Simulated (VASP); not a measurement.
# C41O in VASP: notebook, part 2 of 2

VASP 6.6.1.

### Step 4. Single point, PBE+D3(BJ)

INCAR

```
  PREC = Accurate
  ENCUT = 520
  EDIFF = 1E-6
  ISMEAR = 0
  SIGMA = 0.05
  LREAL = Auto
  LASPH = T
  NELM = 100
  ALGO = Normal
  ISIF = 2
  LWAVE = F
  LCHARG = F
  LDIPOL = T
  IDIPOL = 3
  DIPOL = 0.5 0.5 0.285
  GGA = PE
  IVDW = 12
  NBANDS = 112
  LUSENCCL = F
```

KPOINTS

```
Automatic mesh
0
Gamma
  4 4 1
```

POSCAR

```
C41O
1.0
    7.2946484380      0.0000000000      0.0000000000
   -3.3317658956      7.8620301879      0.0000000000
    0.0000000000      0.0000000000     23.5809581711
C O
41 1
Direct
    0.2500899670      0.1666966556      0.1696283913
    0.2500899670      0.6666966556      0.1696283913
    0.7500899670      0.1666966556      0.1696283913
    0.7500899670      0.6666966556      0.1696283913
    0.2499100331      0.3333033444      0.1696283913
    0.2499100331      0.8333033444      0.1696283913
    0.7499100330      0.3333033444      0.1696283913
    0.7499100331      0.8333033444      0.1696283913
    0.2500899670      0.4166966557      0.2218942371
    0.2500899670      0.9166966557      0.2218942371
    0.7500899670      0.4166966557      0.2218942371
    0.7500899670      0.9166966557      0.2218942371
    0.2499100331      0.0833033444      0.2218942371
    0.2499100331      0.5833033444      0.2218942371
    0.7499100331      0.0833033444      0.2218942371
    0.7499100331      0.5833033444      0.2218942371
    0.2500106166      0.1676584830      0.2741412246
    0.2500106166      0.6676584830      0.2741412246
    0.7500106166      0.1676584830      0.2741412246
    0.7500106166      0.6676584830      0.2741412246
    0.2499893834      0.3323415170      0.2741412246
    0.2499893834      0.8323415170      0.2741412246
    0.7499893834      0.3323415170      0.2741412246
    0.7499893834      0.8323415170      0.2741412246
    0.2500643137      0.4183240206      0.3266192408
    0.2500643137      0.9183240206      0.3266192408
    0.7500643137      0.4183240206      0.3266192408
    0.7500643137      0.9183240206      0.3266192408
    0.2499356863      0.0816759794      0.3266192408
    0.2499356863      0.5816759794      0.3266192408
    0.7499356863      0.0816759794      0.3266192408
    0.7499356863      0.5816759794      0.3266192408
    0.2498811848      0.1772167637      0.3744953071
    0.2498811848      0.6772167637      0.3744953071
    0.7498811848      0.1772167637      0.3744953071
    0.7498811848      0.6772167637      0.3744953071
    0.2501188152      0.3227832363      0.3744953071
    0.2501188152      0.8227832363      0.3744953071
    0.7501188152      0.3227832363      0.3744953071
    0.7501188152      0.8227832363      0.3744953071
    0.3748811848      0.1772167637      0.5377626337
    0.3748811848      0.1772167637      0.4889944712
```

Potentials or basis: VASP PAW PBE potentials, release 64 (C, O).

On the command line:

```bash
$ cat potpaw_PBE.64/C/POTCAR potpaw_PBE.64/O/POTCAR > POTCAR
$ mpirun -np 1 vasp_std > vasp.out
```

OUTCAR:

```text
PREC = Accurate
   ENCUT = 520
   EDIFF = 1E-6
   ISMEAR = 0
   LREAL = Auto
   LASPH = T
   NELM = 100
   ISIF = 2
   GGA = PE
   IVDW = 12
 IVDW          = 12

 ion  position               nearest neighbor table
   1  0.250  0.167  0.170-  13 1.42   5 1.42
   2  0.250  0.667  0.170-  14 1.42   6 1.42
   3  0.750  0.167  0.170-  15 1.42   7 1.42
   4  0.750  0.667  0.170-  16 1.42   8 1.42
   5  0.250  0.333  0.170-   9 1.42   1 1.42
   6  0.250  0.833  0.170-  10 1.42   2 1.42
   7  0.750  0.333  0.170-  11 1.42   3 1.42
   8  0.750  0.833  0.170-  12 1.42   4 1.42
   9  0.250  0.417  0.222-   5 1.42  14 1.42  21 1.43
  10  0.250  0.917  0.222-   6 1.42  13 1.42  22 1.43
  11  0.750  0.417  0.222-   7 1.42  16 1.42  23 1.43
  12  0.750  0.917  0.222-   8 1.42  15 1.42  24 1.43
  13  0.250  0.083  0.222-   1 1.42  10 1.42  17 1.43
  14  0.250  0.583  0.222-   2 1.42   9 1.42  18 1.43
[... 16 lines left out ...]
  31  0.750  0.082  0.327-  35 1.39  28 1.40  19 1.44
  32  0.750  0.582  0.327-  36 1.39  27 1.40  20 1.44
  33  0.250  0.177  0.374-  37 1.24  29 1.39
  34  0.250  0.677  0.374-  38 1.24  30 1.39
  35  0.750  0.177  0.374-  39 1.24  31 1.39
  36  0.750  0.677  0.374-  40 1.24  32 1.39
  37  0.250  0.323  0.374-  33 1.24  25 1.39
  38  0.250  0.823  0.374-  34 1.24  26 1.39
  39  0.750  0.323  0.374-  35 1.24  27 1.39
  40  0.750  0.823  0.374-  36 1.24  28 1.39
  41  0.375  0.177  0.538-  42 1.15
  42  0.375  0.177  0.489-  41 1.15

  LATTYP: Found a simple monoclinic cell.
 ALAT       =     7.2946484380
 B/A-ratio  =     3.2326380595
 C/A-ratio  =     1.1705654015
 COS(beta)  =    -0.3901884672

  Lattice vectors:

 A1 = (   7.2946484380,   0.0000000000,   0.0000000000)
 A2 = (   0.0000000000,   0.0000000000, -23.5809581711)
 A3 = (  -3.3317658956,   7.8620301879,   0.0000000000)

Analysis of symmetry for initial positions (statically):
=====================================================================
 Subroutine PRICEL returns:
 Original cell was already a primitive cell.

 Routine SETGRP: Setting up the symmetry group for a
 simple monoclinic supercell.

 Subroutine GETGRP returns: Found  1 space group operations
 (whereof  1 operations were pure point group operations)
 out of a pool of  4 trial point group operations.

The static configuration has the point symmetry C_1 .

Analysis of symmetry for dynamics (positions and initial velocities):
=====================================================================
 Subroutine PRICEL returns:
 Original cell was already a primitive cell.

 Routine SETGRP: Setting up the symmetry group for a
 simple monoclinic supercell.

 Subroutine GETGRP returns: Found  1 space group operations
 (whereof  1 operations were pure point group operations)
 out of a pool of  4 trial point group operations.

The dynamic configuration has the point symmetry C_1 .

 Subroutine INISYM returns: Found  1 space group operations
 (whereof  1 operations are pure point group operations),
 and found     1 'primitive' translations

[... 133 lines left out ...]
  0.500000  0.000000  0.000000      1.000000
  0.000000  0.250000  0.000000      2.000000
  0.250000  0.250000  0.000000      2.000000
  0.500000  0.250000  0.000000      2.000000
 -0.250000  0.250000  0.000000      2.000000
  0.000000  0.500000  0.000000      1.000000
  0.250000  0.500000  0.000000      2.000000
  0.500000  0.500000  0.000000      1.000000
   k-points           NKPTS =     10   k-points in BZ     NKDIM =     10   number of bands    NBANDS=    112
   number of dos      NEDOS =    301   number of ions     NIONS =     42
   total plane-waves  NPLWV = 622080
   dimension x,y,z NGX =    54 NGY =   64 NGZ =  180
   dimension x,y,z NGXF=   108 NGYF=  128 NGZF=  360
   ions per type =              41   1
   NGX,Y,Z   is equivalent  to a cutoff of  12.31, 12.46, 12.69 a.u.
   NGXF,Y,Z  is equivalent  to a cutoff of  24.61, 24.92, 25.38 a.u.
 SYSTEM =  unknown system
   PREC   = accura    normal or accurate (medium, high low for compatibility)
   ISTART =      0    job   : 0-new  1-cont  2-samecut
   ICHARG =      2    charge: 1-file 2-atom 10-const
   ISPIN  =      1    spin polarized calculation?
   LNONCOLLINEAR =      F non collinear calculations
   LSORBIT =      F    spin-orbit coupling
   LASPH  =      T    aspherical Exc in radial PAW
   ENCUT  =  520.0 eV  38.22 Ry    6.18 a.u.  13.56 15.88 43.84*2*pi/ulx,y,z
   NELM   =    100;   NELMIN=  2; NELMDL= -5     # of ELM steps
   EDIFF  = 0.1E-05   stopping-criterion for ELM
   LREAL  =      T    real-space projection
   EDIFFG = 0.1E-04   stopping-criterion for IOM
   NSW    =      0    number of steps for IOM
[... 5 lines left out ...]
   TEBEG  =    0.0;   TEEND  =   0.0 temperature during run
   PSTRESS=    0.0 pullay stress
   NELECT =     170.0000    total number of electrons
   NUPDOWN=      -1.0000    fix difference up-down
   EMIN   =  10.00;   EMAX   =-10.00  energy-range for DOS
   EFERMI =   0.00;   METHOD = LEGACY
   ISMEAR =     0;   SIGMA  =   0.05  broadening in eV -4-tet -1-fermi 0-gaus
   EFERMI_NEDOS =   21; number of points for ismear=-14 and -15
   IALGO  =     38    algorithm
   IMIX   =      4    mixing-type and parameters
     AMIX     =   0.40;   BMIX     =  1.00
     AMIX_MAG =   1.60;   BMIX_MAG =  1.00
  volume/ion in A,a.u.               =      32.20       217.29
  Fermi-wavevector in a.u.,A,eV,Ry     =   0.820083  1.549732  9.150402  0.672536
  Thomas-Fermi vector in A             =   1.931002
   LORBIT       =      0    0 simple, 1 ext, 2 COOP (PROOUT), +10 PAW based schemes
   GGA     = PE    functional components
   LHFCALC =     F    Hartree Fock is set to
   AEXX    =    0.0000 exact exchange contribution
   IVDW    =    12    specifies the selected vdW correction
   LEPSILON=     F    determine dielectric tensor
   LRPA    =     F    only Hartree local field effects (RPA)
 non-spin polarized calculation
 Gauss-broadening in eV      SIGMA  =   0.05
  energy-cutoff  :      520.00
  volume of cell :     1352.39
 maximum number of plane-waves:     36453
   NGX = 27   NGY = 31   NGZ = 87

 dipolmoment           0.000000      0.000000      0.120913 electrons x Angstroem

 number of electron     170.0000001 magnetization

 dipolmoment           0.000000      0.000000     -0.293264 electrons x Angstroem

 Free energy of the ion-electron system (eV)
  ---------------------------------------------------
  ext. energy  EPLUGINS =         0.00000000
  ---------------------------------------------------
  free energy    TOTEN  =      -344.78971531 eV

  energy without entropy =     -344.77367834  energy(sigma->0) =     -344.78169682

 E-fermi :  -3.2441     XC(G=0):  -3.7106

 val. band max:       -3.2479330517   @ k =   0.5000   0.2500   0.0000
 cond. band min:      -3.2385910409   @ k =  -0.2500   0.2500   0.0000
 fundamental gap:      0.0093420109
 Fermi energy:        -3.2441421010

 k-point     1 :       0.0000    0.0000    0.0000
  band No.  band energies     occupation
      1     -26.9706      2.00000
      2     -22.0095      2.00000
      3     -21.7297      2.00000
      4     -20.6363      2.00000
      5     -20.5113      2.00000
      6     -20.3755      2.00000
[... 989 lines left out ...]
     96      -0.3232      0.00000
     97      -0.3210      0.00000
 [bands above 97 left out]

------------------------ aborting loop because EDIFF is reached ----------------------------------------

 vacuum level on the upper side and lower side of the slab       (xc-potential included)        -0.457         0.448

 Edisp (eV)   -4.76505

 E8    (eV) :    -1.4168

  FORCE on cell =-STRESS in cart. coord.  units (eV):
  Direction    XX          YY          ZZ          XY          YZ          ZX
  --------------------------------------------------------------------------------------
  -------------------------------------------------------------------------------------
  Total       0.10509    -5.64245   -10.21037     2.33424    -0.07009     0.23188
  in kB       0.12450    -6.68463   -12.09628     2.76538    -0.08304     0.27471
  external pressure =       -6.22 kB  Pullay stress =        0.00 kB

 VOLUME and BASIS-vectors are now :
 -----------------------------------------------------------------------------
  energy-cutoff  :      520.00
  volume of cell :     1352.39
      direct lattice vectors                 reciprocal lattice vectors
     7.294648438  0.000000000  0.000000000     0.137086798  0.058094552 -0.000000000
    -3.331765896  7.862030188  0.000000000     0.000000000  0.127193610  0.000000000
     0.000000000  0.000000000 23.580958171     0.000000000 -0.000000000  0.042407098

 POSITION                                       TOTAL-FORCE (eV/Angst)
 -----------------------------------------------------------------------------------
      1.26892      1.31057      4.00000        -2.573290      6.083966      1.102394
     -0.39696      5.24159      4.00000        -2.579669      6.072601      1.103012
      4.91625      1.31057      4.00000        -2.574938      6.076179      1.103487
      3.25037      5.24159      4.00000        -2.575969      6.077252      1.103765
      0.71252      2.62044      4.00000         2.572882     -6.084131      1.101754
     -0.95337      6.55146      4.00000         2.579374     -6.072995      1.103986
[... 34 lines left out ...]
      2.14418      1.39328     12.68096        -0.014549     -0.002978     -0.705914
      2.14418      1.39328     11.53096         0.108213     -0.041386      0.901903
 -----------------------------------------------------------------------------------
    total drift:                               -0.005436     -0.003187     -0.084163

  FREE ENERGIE OF THE ION-ELECTRON SYSTEM (eV)
  ---------------------------------------------------
  free  energy   TOTEN  =      -349.5547643937 eV

  energy  without entropy=     -349.5387274207  energy(sigma->0) =     -349.54674591

 vacuum level on the upper side and lower side of the slab         2.337         3.262
```

It took 4.3 min on 1 × NVIDIA H100 80GB with 1 thread of AMD EPYC 7R13 (Zen 3), shared host; peak memory 2.4 GiB.

Results:

```
Free energy                : -349.5548 eV
Largest force              : 6.697 eV/Å
Band gap on the k mesh     : 0.01 eV (least direct gap 0.03 eV)
Dispersion energy per atom : -0.113 eV
```

Forces on the atoms (eV/Å):
```
C   -2.573  6.084  1.102
C   -2.580  6.073  1.103
C   -2.575  6.076  1.103
C   -2.576  6.077  1.104
C    2.573 -6.084  1.102
C    2.579 -6.073  1.104
C    2.575 -6.076  1.104
C    2.577 -6.077  1.104
C   -0.154  0.376 -1.156
C   -0.162  0.381 -1.158
C   -0.161  0.380 -1.156
C   -0.161  0.381 -1.157
C    0.160 -0.381 -1.155
C    0.164 -0.381 -1.158
C    0.161 -0.380 -1.156
C    0.162 -0.381 -1.157
C    0.003  0.004  0.010
C    0.001 -0.001  0.019
C    0.002 -0.005  0.017
C    0.003 -0.004  0.018
C   -0.006  0.022  0.003
C   -0.001  0.001  0.016
C   -0.002  0.004  0.017
C   -0.002  0.005  0.017
C    0.012 -0.037 -0.018
C   -0.003  0.022 -0.013
C    0.001  0.020 -0.008
C    0.001  0.023 -0.013
C    0.010 -0.023  0.040
C   -0.002 -0.027 -0.010
C   -0.002 -0.019 -0.010
C   -0.001 -0.022 -0.012
C   -0.077 -0.002 -0.180
C    0.033 -0.066  0.047
C    0.037 -0.079  0.052
C    0.037 -0.085  0.050
C   -0.045  0.089  0.047
C   -0.032  0.065  0.047
C   -0.032  0.080  0.047
C   -0.037  0.086  0.052
C   -0.015 -0.003 -0.706
O    0.108 -0.041  0.902
```

Levels at points of the mesh, in eV from the valence-band top:
```
           k point  band 81  band 82  band 83  band 84  band 85  band 86  band 87  band 88  band 89  band 90
(0.00, 0.00, 0.00)    -0.93    -0.87    -0.80    -0.20    -0.02     0.04     0.58     0.64     0.74     0.95
(0.50, 0.00, 0.00)    -1.25    -0.91    -0.91    -0.14    -0.13     0.24     0.25     0.82     0.85     1.07
(0.00, 0.50, 0.00)    -1.32    -1.03    -1.03    -1.02    -1.02     0.58     0.58     0.60     0.61     1.45
(0.50, 0.50, 0.00)    -1.21    -1.11    -1.11    -0.76    -0.76     0.48     0.48     0.70     0.70     1.36
```

### Step 5. Single point, PBE+D3(BJ)

INCAR

```
PREC = Accurate
ENCUT = 520
EDIFF = 1E-6
ISMEAR = 0
SIGMA = 0.05
LREAL = Auto
LASPH = T
NELM = 60
ALGO = Normal
ISIF = 2
LWAVE = F
LCHARG = F
LDIPOL = T
IDIPOL = 3
DIPOL = 0.5 0.5 0.285
GGA = PE
IVDW = 12
NBANDS = 112
LUSENCCL = F
```

KPOINTS

```
regular mesh
0
Gamma
  4 4 1
```

Changes to POSCAR since step 4:

```diff
@@ -48,3 +48,3 @@
     0.7501188152      0.8227832363      0.3744953071
-    0.3748811848      0.1772167637      0.5377626337
-    0.3748811848      0.1772167637      0.4889944712
+    0.2498811848      0.5522167637      0.5377626337
+    0.2498811848      0.5522167637      0.4889944712
```

On the command line:

```bash
$ cat potpaw_PBE.64/C/POTCAR potpaw_PBE.64/O/POTCAR > POTCAR
$ mpirun -np 1 vasp_std > vasp.out
```

It took 4.1 min on 1 × NVIDIA H100 80GB with 1 thread of AMD EPYC 7R13 (Zen 3), shared host; peak memory 2.4 GiB.

It converged, with:

* Free energy: -349.5820 eV
* Largest force: 6.698 eV/Å
* Band gap on the k mesh: 0.01 eV (least direct gap 0.03 eV)
* Dispersion energy per atom: -0.113 eV

Forces on the atoms (eV/Å):
```
C   -2.576  6.077  1.102
C   -2.578  6.082  1.102
C   -2.578  6.081  1.104
C   -2.577  6.081  1.103
C    2.576 -6.077  1.103
C    2.578 -6.082  1.102
C    2.578 -6.081  1.104
C    2.577 -6.081  1.104
C   -0.163  0.383 -1.155
C   -0.160  0.376 -1.157
C   -0.162  0.382 -1.156
C   -0.162  0.382 -1.156
C    0.162 -0.381 -1.158
C    0.163 -0.383 -1.154
C    0.163 -0.382 -1.157
C    0.162 -0.382 -1.156
C    0.002 -0.004  0.018
C   -0.001  0.003  0.013
C    0.002 -0.004  0.017
C    0.003 -0.004  0.017
C    0.000 -0.001  0.014
C   -0.009  0.021  0.010
C   -0.002  0.005  0.016
C   -0.002  0.004  0.017
C   -0.004  0.036  0.008
C    0.019 -0.019 -0.022
C    0.000  0.026 -0.013
C   -0.001  0.027 -0.013
C   -0.001 -0.022 -0.010
C    0.008 -0.045  0.051
C    0.001 -0.027 -0.013
C    0.000 -0.026 -0.013
C    0.020 -0.044  0.064
C   -0.028  0.069 -0.166
C    0.037 -0.079  0.051
C    0.036 -0.082  0.056
C   -0.006  0.012 -0.002
C   -0.026  0.058  0.106
C   -0.035  0.083  0.055
C   -0.037  0.080  0.052
C   -0.006  0.002 -0.705
O    0.026 -0.064  0.819
```

Levels at points of the mesh, in eV from the valence-band top:
```csv
k point,band 83,band 84,band 85,band 86,band 87,band 88
"(0.00, 0.00, 0.00)",-0.80,-0.20,-0.02,0.03,0.58,0.64
"(0.50, 0.00, 0.00)",-0.91,-0.14,-0.13,0.24,0.24,0.82
"(0.00, 0.50, 0.00)",-1.03,-1.03,-1.02,0.58,0.58,0.60
"(0.50, 0.50, 0.00)",-1.11,-0.76,-0.76,0.47,0.48,0.69
```

### Step 6. Single point, PBE+D3(BJ)

INCAR

```
SYSTEM = C41O
ALGO = Normal
DIPOL = 0.5 0.5 0.285
EDIFF = 1E-6
ENCUT = 520
GGA = PE
IDIPOL = 3
ISIF = 2
ISMEAR = 0
IVDW = 12
LASPH = .TRUE.
LCHARG = .FALSE.
LDIPOL = .TRUE.
LREAL = Auto
LUSENCCL = .FALSE.
LWAVE = .FALSE.
NBANDS = 112
NELM = 60
PREC = Accurate
SIGMA = 0.05
```

KPOINTS

```
k-points
0
G
  4 4 1
  0 0 0
```

Changes to POSCAR since step 5:

```diff
@@ -48,3 +48,3 @@
     0.7501188152      0.8227832363      0.3744953071
-    0.2498811848      0.5522167637      0.5377626337
-    0.2498811848      0.5522167637      0.4889944712
+    0.4998811848      0.3022167637      0.5377626337
+    0.4998811848      0.3022167637      0.4889944712
```

Potentials or basis: VASP PAW PBE potentials, release 64 (C, O).

On the command line:

```bash
$ cat potpaw_PBE.64/C/POTCAR potpaw_PBE.64/O/POTCAR > POTCAR
$ mpirun -np 1 vasp_std > vasp.out
```

Run time: 4.6 min. Hardware: 1 × NVIDIA H100 80GB with 1 thread of AMD EPYC 7R13 (Zen 3), shared host; peak memory 2.4 GiB.

The run converged. Its results:

- Free energy: -349.5874 eV
- Largest force: 6.693 eV/Å
- Band gap on the k mesh: 0.01 eV (least direct gap 0.03 eV)
- Dispersion energy per atom: -0.113 eV

Forces in eV/Å, atoms in the order of the input:
```
C   -2.575  6.078  1.103
C   -2.577  6.075  1.104
C   -2.573  6.077  1.103
C   -2.577  6.074  1.104
C    2.575 -6.078  1.103
C    2.576 -6.075  1.104
C    2.573 -6.078  1.104
C    2.578 -6.073  1.103
C   -0.158  0.379 -1.156
C   -0.161  0.380 -1.159
C   -0.160  0.380 -1.156
C   -0.162  0.380 -1.158
C    0.161 -0.378 -1.156
C    0.161 -0.380 -1.158
C    0.158 -0.378 -1.156
C    0.161 -0.380 -1.157
C    0.004 -0.002  0.011
C    0.002 -0.003  0.018
C    0.003 -0.009  0.013
C    0.002 -0.004  0.017
C    0.000  0.007  0.010
C   -0.002  0.004  0.018
C   -0.003  0.002  0.015
C   -0.002  0.004  0.018
C    0.006  0.002  0.000
C    0.000  0.018 -0.012
C   -0.004  0.018  0.011
C    0.003  0.021 -0.010
C   -0.005 -0.008  0.007
C   -0.004 -0.021 -0.012
C   -0.003 -0.002 -0.010
C   -0.001 -0.020 -0.008
C   -0.006 -0.076 -0.008
C    0.037 -0.082  0.048
C    0.032 -0.076  0.057
C    0.035 -0.077  0.047
C   -0.054  0.064  0.015
C   -0.036  0.083  0.049
C    0.007  0.060 -0.006
C   -0.036  0.076  0.049
C    0.001 -0.008 -0.729
O    0.029  0.024  0.821
```

Levels at points of the mesh, in eV from the valence-band top:
```
           k point  band 81  band 82  band 83  band 84  band 85  band 86  band 87  band 88  band 89  band 90
(0.00, 0.00, 0.00)    -0.93    -0.87    -0.80    -0.20    -0.02     0.04     0.58     0.64     0.73     0.95
(0.50, 0.00, 0.00)    -1.25    -0.91    -0.91    -0.14    -0.14     0.24     0.25     0.83     0.84     1.07
(0.00, 0.50, 0.00)    -1.32    -1.03    -1.03    -1.02    -1.02     0.58     0.58     0.60     0.61     1.46
(0.50, 0.50, 0.00)    -1.21    -1.11    -1.11    -0.76    -0.76     0.48     0.48     0.70     0.70     1.36
```

### Step 7. The runs side by side

| cell | gap on the mesh (eV) | largest force (eV/Å) |
| --- | --- | --- |
| as given, atomic positions A | 0.01 | 6.69 |
| as given, atomic positions B | 0.01 | 6.70 |
| as given, atomic positions C | 0.01 | 6.70 |
| as given, atomic positions D | 0.01 | 6.70 |
| as given, atomic positions E | 0.01 | 6.69 |

Alike in all rows: task single point; level PBE+D3(BJ); potentials or basis VASP PAW PBE potentials, release 64 (C, O); no spin polarisation; k mesh 4 × 4 × 1; cutoff (eV) 520; smearing gaussian 0.05 eV.

Total energies depend on the potentials used, so only differences within one code and one set of settings carry meaning.
